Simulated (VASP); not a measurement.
# HgTe (Fm-3m) in VASP: a series of runs

Runs on HgTe. Level: PBE. Tasks: single point.

Everything below comes from runs of VASP 6.6.1. Logs are shortened: lines on timing, memory, paths and dates and some standing lists are left out, and cuts for length are marked.

## Step 1: The cell of the first run

Symmetry: Fm-3m, No. 225, cubic system. The conventional cell has a = 5.824 Å, b = 5.824 Å, c = 5.824 Å, α = 90.00°, β = 90.00°, γ = 90.00°. Within 3.8 Å of Hg (site symmetry m-3m) lie 6 Te at 2.91 Å. Within 3.8 Å of Te (site symmetry m-3m) lie 6 Hg at 2.91 Å.

## Step 2: Single point, PBE (Mg replaced by Hg, lengths x 0.981, strained)

File INCAR:

```
PREC     = Accurate       # precision mode
ENCUT    = 500            # plane-wave cutoff, eV
EDIFF    = 1E-6           # SCF threshold, eV
ISMEAR   = 0              # smearing method
SIGMA    = 0.1            # smearing width, eV
LREAL    = F              # projectors in reciprocal space
LASPH    = T              # aspherical terms in the spheres
NELM     = 120            # most SCF steps
ALGO     = Normal         # electronic algorithm
ISIF     = 2              # what is computed and relaxed
LWAVE    = F              # write WAVECAR
LCHARG   = F              # write CHGCAR
GGA      = PE             # functional
NBANDS   = 16             # bands
GGA_COMPAT= F
```

File KPOINTS:

```
Automatic mesh
0
Gamma
  6 6 6
```

File POSCAR:

```
HgTe
1.0
    0.0000000000      2.9118626790      2.9118626790
    2.9118626790      0.0000000000      2.9118626790
    2.9118626790      2.9118626790      0.0000000000
Hg Te
1 1
Direct
    0.0000000000      0.0000000000      0.0000000000
    0.5000000000      0.5000000000      0.5000000000
```

Potentials or basis: VASP PAW PBE potentials, release 64 (Hg, Te).

Command:

```bash
$ cat potpaw_PBE.64/Hg/POTCAR potpaw_PBE.64/Te/POTCAR > POTCAR
$ mpirun -np 1 vasp_std > vasp.out
```

OUTCAR:

```text
PREC = Accurate
   ENCUT = 500
   EDIFF = 1E-6
   ISMEAR = 0
   LREAL = F
   LASPH = T
   NELM = 120
   ISIF = 2
   GGA = PE

 ion  position               nearest neighbor table
   1  0.000  0.000  0.000-   2 2.91   2 2.91   2 2.91   2 2.91   2 2.91   2 2.91
   2  0.500  0.500  0.500-   1 2.91   1 2.91   1 2.91   1 2.91   1 2.91   1 2.91

  LATTYP: Found a face centered cubic cell.
 ALAT       =     5.8237253580

  Lattice vectors:

 A1 = (   0.0000000000,   2.9118626790,   2.9118626790)
 A2 = (   2.9118626790,   0.0000000000,   2.9118626790)
 A3 = (   2.9118626790,   2.9118626790,   0.0000000000)

Analysis of symmetry for initial positions (statically):
=====================================================================
 Subroutine PRICEL returns:
 Original cell was already a primitive cell.

 Routine SETGRP: Setting up the symmetry group for a
 face centered cubic supercell.

 Subroutine GETGRP returns: Found 48 space group operations
 (whereof 48 operations were pure point group operations)
 out of a pool of 48 trial point group operations.

The static configuration has the point symmetry O_h .

Analysis of symmetry for dynamics (positions and initial velocities):
=====================================================================
 Subroutine PRICEL returns:
 Original cell was already a primitive cell.

 Routine SETGRP: Setting up the symmetry group for a
 face centered cubic supercell.

 Subroutine GETGRP returns: Found 48 space group operations
 (whereof 48 operations were pure point group operations)
 out of a pool of 48 trial point group operations.

The dynamic configuration has the point symmetry O_h .

 Subroutine INISYM returns: Found 48 space group operations
 (whereof 48 operations are pure point group operations),
 and found     1 'primitive' translations

----------------------------------------------------------------------------------------

                                     Primitive cell

  volume of cell :      49.3790

  direct lattice vectors                    reciprocal lattice vectors
     0.000000000  2.911862679  2.911862679    -0.171711394  0.171711394  0.171711394
[... 71 lines left out ...]
   ISPIN  =      1    spin polarized calculation?
   LNONCOLLINEAR =      F non collinear calculations
   LSORBIT =      F    spin-orbit coupling
   LASPH  =      T    aspherical Exc in radial PAW
   ENCUT  =  500.0 eV  36.75 Ry    6.06 a.u.   7.51  7.51  7.51*2*pi/ulx,y,z
   NELM   =    120;   NELMIN=  2; NELMDL= -5     # of ELM steps
   EDIFF  = 0.1E-05   stopping-criterion for ELM
   LREAL  =      F    real-space projection
   EDIFFG = 0.1E-04   stopping-criterion for IOM
   NSW    =      0    number of steps for IOM
   IBRION =     -1    ionic relax: 0-MD 1-quasi-New 2-CG
   NFREE  =      0    steps in history (QN), initial steepest desc. (CG)
   ISIF   =      2    stress and relaxation
   ISYM   =      2    0-nonsym 1-usesym 2-fastsym
   POTIM  = 0.5000    time-step for ionic-motion
   TEBEG  =    0.0;   TEEND  =   0.0 temperature during run
   PSTRESS=    0.0 pullay stress
   NELECT =      18.0000    total number of electrons
   NUPDOWN=      -1.0000    fix difference up-down
   EMIN   =  10.00;   EMAX   =-10.00  energy-range for DOS
   EFERMI =   0.00;   METHOD = LEGACY
   ISMEAR =     0;   SIGMA  =   0.10  broadening in eV -4-tet -1-fermi 0-gaus
   EFERMI_NEDOS =   21; number of points for ismear=-14 and -15
   IALGO  =     38    algorithm
   IMIX   =      4    mixing-type and parameters
     AMIX     =   0.40;   BMIX     =  1.00
     AMIX_MAG =   1.60;   BMIX_MAG =  1.00
  volume/ion in A,a.u.               =      24.69       166.61
  Fermi-wavevector in a.u.,A,eV,Ry     =   1.169458  2.209956 18.607776  1.367633
  Thomas-Fermi vector in A             =   2.305931
   LORBIT       =      0    0 simple, 1 ext, 2 COOP (PROOUT), +10 PAW based schemes
   GGA     = PE    functional components
   LHFCALC =     F    Hartree Fock is set to
   AEXX    =    0.0000 exact exchange contribution
   IVDW    =     0    specifies the selected vdW correction
   LEPSILON=     F    determine dielectric tensor
   LRPA    =     F    only Hartree local field effects (RPA)
 non-spin polarized calculation
 Gauss-broadening in eV      SIGMA  =   0.10
  energy-cutoff  :      500.00
  volume of cell :       49.38
 maximum number of plane-waves:      1272
   NGX = 15   NGY = 15   NGZ = 15

 number of electron      17.9999997 magnetization

 Free energy of the ion-electron system (eV)
  ---------------------------------------------------
  ext. energy  EPLUGINS =         0.00000000
  ---------------------------------------------------
  free energy    TOTEN  =        -3.12185110 eV

  energy without entropy =       -3.11432595  energy(sigma->0) =       -3.11808852

 E-fermi :   6.2338     XC(G=0): -10.5531

 val. band max:        6.0930263761   @ k =   0.3333   0.0000   0.0000
 cond. band min:       6.2507010686   @ k =  -0.3333   0.1667   0.0000
 fundamental gap:      0.1576746924
 Fermi energy:         6.2337699882

 k-point     1 :       0.0000    0.0000    0.0000
  band No.  band energies     occupation
      1      -7.0469      2.00000
      2      -1.2215      2.00000
      3      -1.2215      2.00000
      4      -1.1574      2.00000
      5      -1.1574      2.00000
      6      -1.1574      2.00000
[... 281 lines left out ...]
      3      -1.3081      2.00000
      4      -1.0665      2.00000
      5      -0.8046      2.00000
      6      -0.0589      2.00000
[... 8 lines left out ...]
     15      18.1286      0.00000
     16      19.3719      0.00000

------------------------ aborting loop because EDIFF is reached ----------------------------------------

  FORCE on cell =-STRESS in cart. coord.  units (eV):
  Direction    XX          YY          ZZ          XY          YZ          ZX
  --------------------------------------------------------------------------------------
  -------------------------------------------------------------------------------------
  Total        3.5959780      3.5959780      3.5959780     -0.0000000      0.0000000     -0.0000000
  in kB      116.6769159    116.6769159    116.6769159     -0.0000000      0.0000000     -0.0000000
  external PRESSURE =     116.6769159 kB  Pullay stress =       0.0000000 kB

 VOLUME and BASIS-vectors are now :
 -----------------------------------------------------------------------------
  energy-cutoff  :      500.00
  volume of cell :       49.38
      direct lattice vectors                 reciprocal lattice vectors
     0.000000000  2.911862679  2.911862679    -0.171711394  0.171711394  0.171711394
     2.911862679  0.000000000  2.911862679     0.171711394 -0.171711394  0.171711394
     2.911862679  2.911862679  0.000000000     0.171711394  0.171711394 -0.171711394

 POSITION                                       TOTAL-FORCE (eV/Angst)
 -----------------------------------------------------------------------------------
      0.00000      0.00000      0.00000        -0.000000      0.000000      0.000000
      2.91186      2.91186      2.91186         0.000000     -0.000000     -0.000000
 -----------------------------------------------------------------------------------
    total drift:                               -0.000000      0.000000      0.000000

  FREE ENERGIE OF THE ION-ELECTRON SYSTEM (eV)
  ---------------------------------------------------
  free  energy   TOTEN  =        -3.1218510963 eV

  energy  without entropy=       -3.1143259488  energy(sigma->0) =       -3.11808852
```

OSZICAR:

```text
N       E                     dE             d eps       ncg     rms          rms(c)
DAV:   1     0.107086005510E+03    0.10709E+03   -0.83044E+03   512   0.984E+02
DAV:   2    -0.590405456173E-01   -0.10715E+03   -0.99670E+02   624   0.235E+02
DAV:   3    -0.331683165769E+01   -0.32578E+01   -0.32518E+01   616   0.423E+01
DAV:   4    -0.333840524913E+01   -0.21574E-01   -0.21572E-01   696   0.336E+00
DAV:   5    -0.333871739234E+01   -0.31214E-03   -0.31214E-03   616   0.352E-01    0.102E+01
DAV:   6    -0.312968589044E+01    0.20903E+00   -0.41785E-01   608   0.894E+00    0.759E+00
DAV:   7    -0.312282030934E+01    0.68656E-02   -0.81416E-02   640   0.203E+00    0.232E+00
DAV:   8    -0.312187449946E+01    0.94581E-03   -0.89076E-03   544   0.111E+00    0.599E-01
DAV:   9    -0.312183524857E+01    0.39251E-04   -0.49164E-04   656   0.251E-01    0.103E-01
DAV:  10    -0.312184656429E+01   -0.11316E-04   -0.46824E-05   632   0.600E-02    0.376E-02
DAV:  11    -0.312185190363E+01   -0.53393E-05   -0.11466E-05   624   0.267E-02    0.296E-02
DAV:  12    -0.312185109634E+01    0.80730E-06   -0.16809E-06   464   0.115E-02
   1 F= -.31218511E+01 E0= -.31180885E+01  d E =-.752515E-02
```

stdout:

```text
POSCAR found type information on POSCAR HgTe
 POSCAR found :  2 types and       2 ions
 scaLAPACK will be used
 LDA part: xc-table for (Slater+PW92), standard interpolation
 POSCAR, INCAR and KPOINTS ok, starting setup
 FFT: planning ... GRIDC
 FFT: planning ... GRID_SOFT
 FFT: planning ... GRID
 WAVECAR not read
 entering main loop
```

Run time: 9 s. Hardware: 1 thread of Intel Xeon 8259CL, shared host; peak memory 0.17 GiB.

Results:

- Free energy: -3.1219 eV
- Pressure: 11.7 GPa
- Band gap on the k mesh: zero (bands 9 and 10 overlap by 3.30 eV)

Caveat: the cell differs from its parent crystal (Mg replaced by Hg, lengths x 0.981, strained); the cell stands under pressure; spin-orbit coupling is left out, which moves the levels of the heavy elements.

## Step 3: Single point, PBE (Mg replaced by Hg, lengths x 0.981, strained)

File INCAR:

```
PREC = Accurate
ENCUT = 500
EDIFF = 1E-6
ISMEAR = 0
SIGMA = 0.1
LREAL = False
LASPH = True
NELM = 120
ALGO = Normal
ISIF = 2
LWAVE = False
LCHARG = False
GGA = PE
NBANDS = 16
GGA_COMPAT = False
```

File KPOINTS:

```
regular mesh
0
Gamma
  12 12 12
```

POSCAR is that of step 2.

Potentials or basis: VASP PAW PBE potentials, release 64 (Hg, Te).

Command:

```bash
$ cat potpaw_PBE.64/Hg/POTCAR potpaw_PBE.64/Te/POTCAR > POTCAR
$ mpirun -np 1 vasp_std > vasp.out
```

OUTCAR:

```text
PREC = Accurate
   ENCUT = 500
   EDIFF = 1E-6
   ISMEAR = 0
   LREAL = False
   LASPH = True
   NELM = 120
   ISIF = 2
   GGA = PE

 ion  position               nearest neighbor table
   1  0.000  0.000  0.000-   2 2.91   2 2.91   2 2.91   2 2.91   2 2.91   2 2.91
   2  0.500  0.500  0.500-   1 2.91   1 2.91   1 2.91   1 2.91   1 2.91   1 2.91

  LATTYP: Found a face centered cubic cell.
 ALAT       =     5.8237253580

  Lattice vectors:

 A1 = (   0.0000000000,   2.9118626790,   2.9118626790)
 A2 = (   2.9118626790,   0.0000000000,   2.9118626790)
 A3 = (   2.9118626790,   2.9118626790,   0.0000000000)

Analysis of symmetry for initial positions (statically):
=====================================================================
 Subroutine PRICEL returns:
 Original cell was already a primitive cell.

 Routine SETGRP: Setting up the symmetry group for a
 face centered cubic supercell.

 Subroutine GETGRP returns: Found 48 space group operations
 (whereof 48 operations were pure point group operations)
 out of a pool of 48 trial point group operations.

The static configuration has the point symmetry O_h .

Analysis of symmetry for dynamics (positions and initial velocities):
=====================================================================
 Subroutine PRICEL returns:
 Original cell was already a primitive cell.

 Routine SETGRP: Setting up the symmetry group for a
 face centered cubic supercell.

 Subroutine GETGRP returns: Found 48 space group operations
 (whereof 48 operations were pure point group operations)
 out of a pool of 48 trial point group operations.

The dynamic configuration has the point symmetry O_h .

 Subroutine INISYM returns: Found 48 space group operations
 (whereof 48 operations are pure point group operations),
 and found     1 'primitive' translations

----------------------------------------------------------------------------------------

                                     Primitive cell

  volume of cell :      49.3790
[... 109 lines left out ...]
     AMIX_MAG =   1.60;   BMIX_MAG =  1.00
  volume/ion in A,a.u.               =      24.69       166.61
  Fermi-wavevector in a.u.,A,eV,Ry     =   1.169458  2.209956 18.607776  1.367633
  Thomas-Fermi vector in A             =   2.305931
   LORBIT       =      0    0 simple, 1 ext, 2 COOP (PROOUT), +10 PAW based schemes
   GGA     = PE    functional components
   LHFCALC =     F    Hartree Fock is set to
   AEXX    =    0.0000 exact exchange contribution
   IVDW    =     0    specifies the selected vdW correction
   LEPSILON=     F    determine dielectric tensor
   LRPA    =     F    only Hartree local field effects (RPA)
 non-spin polarized calculation
 Gauss-broadening in eV      SIGMA  =   0.10
  energy-cutoff  :      500.00
  volume of cell :       49.38
 maximum number of plane-waves:      1283
   NGX = 15   NGY = 15   NGZ = 15

 number of electron      17.9999997 magnetization

 Free energy of the ion-electron system (eV)
  ---------------------------------------------------
  ext. energy  EPLUGINS =         0.00000000
  ---------------------------------------------------
  free energy    TOTEN  =        -3.07511089 eV

  energy without entropy =       -3.06932985  energy(sigma->0) =       -3.07222037

 E-fermi :   6.0488     XC(G=0): -10.5546

 val. band max:        6.0372925996   @ k =   0.4167   0.2500   0.0000
 cond. band min:       6.0969341817   @ k =   0.3333   0.0000   0.0000
 fundamental gap:      0.0596415821
 Fermi energy:         6.0487997280

 k-point     1 :       0.0000    0.0000    0.0000
  band No.  band energies     occupation
      1      -7.0426      2.00000
      2      -1.2315      2.00000
      3      -1.2315      2.00000
      4      -1.1682      2.00000
      5      -1.1682      2.00000
      6      -1.1682      2.00000
[... 433 lines left out ...]
      3      -1.6526      2.00000
      4      -1.4320      2.00000
      5      -0.9229      2.00000
      6      -0.8829      2.00000
[... 8 lines left out ...]
     15      16.4625      0.00000
     16      17.2458      0.00000

 [... further k-points ...]

------------------------ aborting loop because EDIFF is reached ----------------------------------------

  FORCE on cell =-STRESS in cart. coord.  units (eV):
  Direction    XX          YY          ZZ          XY          YZ          ZX
  --------------------------------------------------------------------------------------
  -------------------------------------------------------------------------------------
  Total        3.6054820      3.6054820      3.6054820      0.0000000      0.0000000     -0.0000000
  in kB      116.9852873    116.9852873    116.9852873      0.0000000      0.0000000     -0.0000000
  external PRESSURE =     116.9852873 kB  Pullay stress =       0.0000000 kB

 VOLUME and BASIS-vectors are now :
 -----------------------------------------------------------------------------
  energy-cutoff  :      500.00
  volume of cell :       49.38
      direct lattice vectors                 reciprocal lattice vectors
     0.000000000  2.911862679  2.911862679    -0.171711394  0.171711394  0.171711394
     2.911862679  0.000000000  2.911862679     0.171711394 -0.171711394  0.171711394
     2.911862679  2.911862679  0.000000000     0.171711394  0.171711394 -0.171711394

 POSITION                                       TOTAL-FORCE (eV/Angst)
 -----------------------------------------------------------------------------------
      0.00000      0.00000      0.00000        -0.000000      0.000000      0.000000
      2.91186      2.91186      2.91186         0.000000      0.000000     -0.000000
 -----------------------------------------------------------------------------------
    total drift:                               -0.000000      0.000000      0.000000

  FREE ENERGIE OF THE ION-ELECTRON SYSTEM (eV)
  ---------------------------------------------------
  free  energy   TOTEN  =        -3.0751108919 eV

  energy  without entropy=       -3.0693298544  energy(sigma->0) =       -3.07222037
```

Run time: 32 s. Hardware: 1 thread of Intel Xeon 8259CL, shared host; peak memory 0.21 GiB.

What came out:

```yaml
Free_energy: -3.0751 eV
Pressure: 11.7 GPa
Band_gap_on_the_k_mesh: zero (bands 9 and 10 overlap by 3.30 eV)
```

Levels at points of the mesh, in eV from the Fermi level:
```
           k point  band 7  band 8  band 9  band 10  band 11  band 12
(0.00, 0.00, 0.00)   -0.90   -0.90   -0.90    -0.27     7.75     7.75
(0.50, 0.00, 0.00)   -6.09    0.46    0.46     2.48     3.76     3.76
(0.50, 0.50, 0.00)   -5.23   -2.92   -2.84    -2.84     4.66     9.98
```

Caveat: the cell differs from its parent crystal (Mg replaced by Hg, lengths x 0.981, strained); the cell stands under pressure; spin-orbit coupling is left out, which moves the levels of the heavy elements.

The gap in the log of VASP goes by the Fermi energy; the results here count the filled bands.